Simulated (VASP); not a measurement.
# ZnCu (Cmmm) in VASP: single point with LDA

Aim: the single point of ZnCu with LDA.

Program: VASP 6.6.1. These are calculated values, not measurements. Logs are shortened: lines on timing, memory, paths and dates and some standing lists are left out, and cuts for length are marked.

## 1. The cell of the first run

The structure is orthorhombic, space group Cmmm (No. 65). The conventional cell has a = 2.976 Å, b = 4.243 Å, c = 4.141 Å, α = 90.00°, β = 90.00°, γ = 90.00°. Within 3.4 Å of Zn (site symmetry mmm) lie 8 Cu at 2.55 to 2.96 Å and 6 Zn at 2.59 to 2.98 Å. Within 3.4 Å of Cu (site symmetry mmm) lie 8 Zn at 2.55 to 2.96 Å and 6 Cu at 2.59 to 2.98 Å.

## 2. Single point, LDA, collinear spin

File INCAR:

```
SYSTEM = ZnCu
PREC = Accurate ; ENCUT = 520
EDIFF = 1E-6 ; ISMEAR = -1
SIGMA = 0.05 ; LREAL = .FALSE.
LASPH = .TRUE. ; NELM = 150
ALGO = Normal ; ISIF = 2
LWAVE = .FALSE. ; LCHARG = .TRUE.
ISPIN = 2 ; MAGMOM = 0 0.3
LORBIT = 11 ; NUPDOWN = 0.3
LMAXMIX = 4 ; GGA = CA
LELF = .TRUE. ; LVHAR = .TRUE.
NBANDS = 22
```

File KPOINTS:

```
Automatic mesh
0
G
  16 16 9
  0 0 0
```

File POSCAR:

```
ZnCu
1.0
    1.4880390000     -2.1212790000      0.0000000000
    1.4880390000      2.1212790000      0.0000000000
    0.0000000000      0.0000000000      4.1407460000
Zn Cu
1 1
Direct
    0.5000000000      0.5000000000      0.5000000000
    0.0000000000      0.0000000000      0.0000000000
```

Potentials or basis: VASP PAW LDA potentials, release 64 (Zn, Cu).

Started as:

```sh
$ cat potpaw_LDA.64/Zn/POTCAR potpaw_LDA.64/Cu/POTCAR > POTCAR
$ mpirun -np 1 vasp_std > vasp.out
```

OUTCAR:

```text
SYSTEM = ZnCu
   PREC = Accurate
   ENCUT = 520
   EDIFF = 1E-6
   ISMEAR = -1
   LREAL = .FALSE.
   LASPH = .TRUE.
   NELM = 150
   ISIF = 2
   ISPIN = 2
   LORBIT = 11
   NUPDOWN = 0.3
   GGA = CA

 ion  position               nearest neighbor table
   1  0.500  0.500  0.500-   2 2.55   2 2.55   2 2.55   2 2.55
   2  0.000  0.000  0.000-   1 2.55   1 2.55   1 2.55   1 2.55

  LATTYP: Found a base centered orthorhombic cell.
 ALAT       =     2.9760780000
 B/A-ratio  =     1.4255533625
 C/A-ratio  =     1.3913432376

  Lattice vectors:

 A1 = (   1.4880390000,  -2.1212790000,   0.0000000000)
 A2 = (   1.4880390000,   2.1212790000,   0.0000000000)
 A3 = (   0.0000000000,   0.0000000000,   4.1407460000)

Analysis of symmetry for initial positions (statically):
=====================================================================
 Subroutine PRICEL returns:
 Original cell was already a primitive cell.

 Routine SETGRP: Setting up the symmetry group for a
 base centered orthorhombic supercell.

 Subroutine GETGRP returns: Found  8 space group operations
 (whereof  8 operations were pure point group operations)
 out of a pool of  8 trial point group operations.

The static configuration has the point symmetry D_2h.

Analysis of symmetry for dynamics (positions and initial velocities):
=====================================================================
 Subroutine PRICEL returns:
 Original cell was already a primitive cell.

 Routine SETGRP: Setting up the symmetry group for a
 base centered orthorhombic supercell.

 Subroutine GETGRP returns: Found  8 space group operations
 (whereof  8 operations were pure point group operations)
 out of a pool of  8 trial point group operations.

The dynamic configuration has the point symmetry D_2h.

Analysis of structural, dynamic, and magnetic symmetry:
=====================================================================
 Subroutine PRICEL returns:
 Original cell was already a primitive cell.

 Routine SETGRP: Setting up the symmetry group for a
 base centered orthorhombic supercell.

 Subroutine GETGRP returns: Found  8 space group operations
 (whereof  8 operations were pure point group operations)
 out of a pool of  8 trial point group operations.

The overall configuration has the point symmetry D_2h.

 Subroutine INISYM returns: Found  8 space group operations
 (whereof  8 operations are pure point group operations),
 and found     1 'primitive' translations

----------------------------------------------------------------------------------------

                                     Primitive cell

  volume of cell :      26.1409

  direct lattice vectors                    reciprocal lattice vectors
     1.488039000 -2.121279000  0.000000000     0.336012699 -0.235706854  0.000000000
     1.488039000  2.121279000  0.000000000     0.336012699  0.235706854  0.000000000
     0.000000000  0.000000000  4.140746000     0.000000000  0.000000000  0.241502377

  length of vectors
     2.591155082  2.591155082  4.140746000     0.410441536  0.410441536  0.241502377

  position of ions in fractional coordinates (direct lattice)
     0.500000000  0.500000000  0.500000000
     0.000000000  0.000000000  0.000000000

  ion indices of the primitive-cell ions
   primitive index   ion index
                 1           1
                 2           2

----------------------------------------------------------------------------------------

 KPOINTS: Automatic mesh

Automatic generation of k-mesh.
 Grid dimensions read from file:
 generate k-points for:   16   16    9

 Generating k-lattice:

  Cartesian coordinates                     Fractional coordinates (reciprocal lattice)
     0.021000794 -0.014731678  0.000000000     0.062500000 -0.000000000  0.000000000
     0.021000794  0.014731678  0.000000000    -0.000000000  0.062500000  0.000000000
     0.000000000  0.000000000  0.026833597     0.000000000  0.000000000  0.111111111

  Length of vectors
     0.025652596  0.025652596  0.026833597

  Shift w.r.t. Gamma in fractional coordinates (k-lattice)
     0.000000000  0.000000000  0.000000000

 Subroutine IBZKPT returns following result:
 ===========================================

 Found    365 irreducible k-points:

 Following reciprocal coordinates:
            Coordinates               Weight
  0.000000  0.000000  0.000000      1.000000
  0.062500  0.000000  0.000000      4.000000
  0.125000  0.000000  0.000000      4.000000
  0.187500  0.000000  0.000000      4.000000
  0.250000  0.000000  0.000000      4.000000
  0.312500  0.000000  0.000000      4.000000
[... 16 lines left out ...]
 -0.125000  0.062500  0.000000      4.000000
 -0.062500  0.062500  0.000000      2.000000
 [... further k-points ...]
   k-points           NKPTS =    365   k-points in BZ     NKDIM =    365   number of bands    NBANDS=     22
   number of dos      NEDOS =    301   number of ions     NIONS =      2
   total plane-waves  NPLWV =  12800
   dimension x,y,z NGX =    20 NGY =   20 NGZ =   32
   dimension x,y,z NGXF=    40 NGYF=   40 NGZF=   64
   ions per type =               1   1
   NGX,Y,Z   is equivalent  to a cutoff of  12.83, 12.83, 12.85 a.u.
   NGXF,Y,Z  is equivalent  to a cutoff of  25.66, 25.66, 25.70 a.u.
 SYSTEM =  ZnCu
   PREC   = accura    normal or accurate (medium, high low for compatibility)
   ISTART =      0    job   : 0-new  1-cont  2-samecut
   ICHARG =      2    charge: 1-file 2-atom 10-const
   ISPIN  =      2    spin polarized calculation?
   LNONCOLLINEAR =      F non collinear calculations
   LSORBIT =      F    spin-orbit coupling
   LASPH  =      T    aspherical Exc in radial PAW
   ENCUT  =  520.0 eV  38.22 Ry    6.18 a.u.   4.82  4.82  7.70*2*pi/ulx,y,z
   NELM   =    150;   NELMIN=  2; NELMDL= -5     # of ELM steps
   EDIFF  = 0.1E-05   stopping-criterion for ELM
   LREAL  =      F    real-space projection
   EDIFFG = 0.1E-04   stopping-criterion for IOM
   NSW    =      0    number of steps for IOM
   IBRION =     -1    ionic relax: 0-MD 1-quasi-New 2-CG
   NFREE  =      0    steps in history (QN), initial steepest desc. (CG)
   ISIF   =      2    stress and relaxation
   ISYM   =      2    0-nonsym 1-usesym 2-fastsym
   POTIM  = 0.5000    time-step for ionic-motion
   TEBEG  =    0.0;   TEEND  =   0.0 temperature during run
   PSTRESS=    0.0 pullay stress
   NELECT =      23.0000    total number of electrons
   NUPDOWN=       0.3000    fix difference up-down
   EMIN   =  10.00;   EMAX   =-10.00  energy-range for DOS
   EFERMI =   0.00;   METHOD = LEGACY
   ISMEAR =    -1;   SIGMA  =   0.05  broadening in eV -4-tet -1-fermi 0-gaus
   EFERMI_NEDOS =   21; number of points for ismear=-14 and -15
   IALGO  =     38    algorithm
   IMIX   =      4    mixing-type and parameters
     AMIX     =   0.40;   BMIX     =  1.00
     AMIX_MAG =   1.60;   BMIX_MAG =  1.00
  volume/ion in A,a.u.               =      13.07        88.20
  Fermi-wavevector in a.u.,A,eV,Ry     =   1.568714  2.964440 33.482099  2.460865
  Thomas-Fermi vector in A             =   2.670704
   LORBIT       =     11    0 simple, 1 ext, 2 COOP (PROOUT), +10 PAW based schemes
   GGA     = CA    functional components
   LHFCALC =     F    Hartree Fock is set to
   AEXX    =    0.0000 exact exchange contribution
   IVDW    =     0    specifies the selected vdW correction
   LEPSILON=     F    determine dielectric tensor
   LRPA    =     F    only Hartree local field effects (RPA)
 spin polarized calculation
  energy-cutoff  :      520.00
  volume of cell :       26.14
 maximum number of plane-waves:       728
   NGX =  9   NGY =  9   NGZ = 15

 number of electron      22.9999985 magnetization       0.3000000

 Free energy of the ion-electron system (eV)
  ---------------------------------------------------
  ext. energy  EPLUGINS =         0.00000000
  ---------------------------------------------------
  free energy    TOTEN  =        -6.54032542 eV

  energy without entropy =       -6.53571109  energy(sigma->0) =       -6.53801826

 E-fermi :   4.5793     XC(G=0): -12.6298

 val. band max:        5.6491745550   @ k =   0.5000   0.3125   0.4444
 cond. band min:       4.5866912775   @ k =   0.4375   0.1875   0.2222
 fundamental gap:     -1.0624832775
 Fermi energy:         5.6573642427

 spin component 1

 k-point     1 :       0.0000    0.0000    0.0000
  band No.  band energies     occupation
      1      -5.2239      1.00000
      2      -3.0629      1.00000
      3      -2.9313      1.00000
      4      -2.2412      1.00000
      5      -2.2167      1.00000
      6      -2.0172      1.00000
[... 14 lines left out ...]
     21      28.7035      0.00000
     22      28.9803      0.00000
[... 552 lines left out ...]
  band No.  band energies     occupation
      1      -5.0866      1.00000
      2      -3.0282      1.00000
      3      -2.8906      1.00000
      4      -2.2525      1.00000
      5      -2.2478      1.00000
      6      -2.0602      1.00000
[... 14 lines left out ...]
     21      27.7603      0.00000
     22      28.3931      0.00000

 [... further k-points ...]

 spin component 2

 k-point     1 :       0.0000    0.0000    0.0000
  band No.  band energies     occupation
      1      -5.0894      1.00000
      2      -3.0169      1.00000
      3      -2.8929      1.00000
      4      -2.2079      1.00000
      5      -2.1833      1.00000
      6      -1.9874      1.00000
[... 14 lines left out ...]
     21      28.8194      0.00000
     22      29.0874      0.00000
[... 552 lines left out ...]
  band No.  band energies     occupation
      1      -4.9520      1.00000
      2      -2.9828      1.00000
      3      -2.8524      1.00000
      4      -2.2190      1.00000
      5      -2.2140      1.00000
      6      -2.0295      1.00000
[... 14 lines left out ...]
     21      27.8724      0.00000
     22      28.5152      0.00000

 [... further k-points ...]

------------------------ aborting loop because EDIFF is reached ----------------------------------------

  FORCE on cell =-STRESS in cart. coord.  units (eV):
  Direction    XX          YY          ZZ          XY          YZ          ZX
  --------------------------------------------------------------------------------------
  -------------------------------------------------------------------------------------
  Total       -1.5754720     -1.8116701     -1.7940032      0.0000000      0.0000000      0.0000000
  in kB      -96.5607369   -111.0373311   -109.9545245      0.0000000      0.0000000      0.0000000
  external PRESSURE =    -105.8508642 kB  Pullay stress =       0.0000000 kB

 VOLUME and BASIS-vectors are now :
 -----------------------------------------------------------------------------
  energy-cutoff  :      520.00
  volume of cell :       26.14
      direct lattice vectors                 reciprocal lattice vectors
     1.488039000 -2.121279000  0.000000000     0.336012699 -0.235706854  0.000000000
     1.488039000  2.121279000  0.000000000     0.336012699  0.235706854  0.000000000
     0.000000000  0.000000000  4.140746000     0.000000000  0.000000000  0.241502377

 POSITION                                       TOTAL-FORCE (eV/Angst)
 -----------------------------------------------------------------------------------
      1.48804      0.00000      2.07037        -0.000000     -0.000000      0.000000
      0.00000      0.00000      0.00000         0.000000      0.000000      0.000000
 -----------------------------------------------------------------------------------
    total drift:                                0.000000      0.000000      0.000000

  FREE ENERGIE OF THE ION-ELECTRON SYSTEM (eV)
  ---------------------------------------------------
  free  energy   TOTEN  =        -6.5403254236 eV

  energy  without entropy=       -6.5357110864  energy(sigma->0) =       -6.53801826

 total charge

# of ion       s       p       d       tot
------------------------------------------
    1        0.599   0.512   9.734  10.845
    2        0.419   0.364   9.178   9.961
--------------------------------------------------
tot          1.018   0.876  18.913  20.806

 magnetization (x)

# of ion       s       p       d       tot
------------------------------------------
    1        0.016   0.050   0.013   0.080
    2        0.015   0.035   0.075   0.125
--------------------------------------------------
tot          0.031   0.085   0.088   0.205
```

Wall time 5.3 min (1 thread of Intel Xeon Platinum 8259CL at 2.50GHz (Skylake/Cascade Lake), shared host); peak memory 0.4 GiB.

What came out:

* Free energy: -6.5403 eV
* Pressure: -10.6 GPa
* Net moment: 0.30 μB per cell
* Site moments: Zn +0.08; Cu +0.12 μB
* Valence electrons inside the program's atomic spheres: Zn 10.85; Cu 9.96

Stress tensor (GPa, compression positive):
```
 -9.66   0.00   0.00
  0.00 -11.10   0.00
  0.00   0.00 -11.00
```

Caveat: the cell stands under tension; the total moment is fixed, so each spin has its own Fermi level and the state may be an excited one.
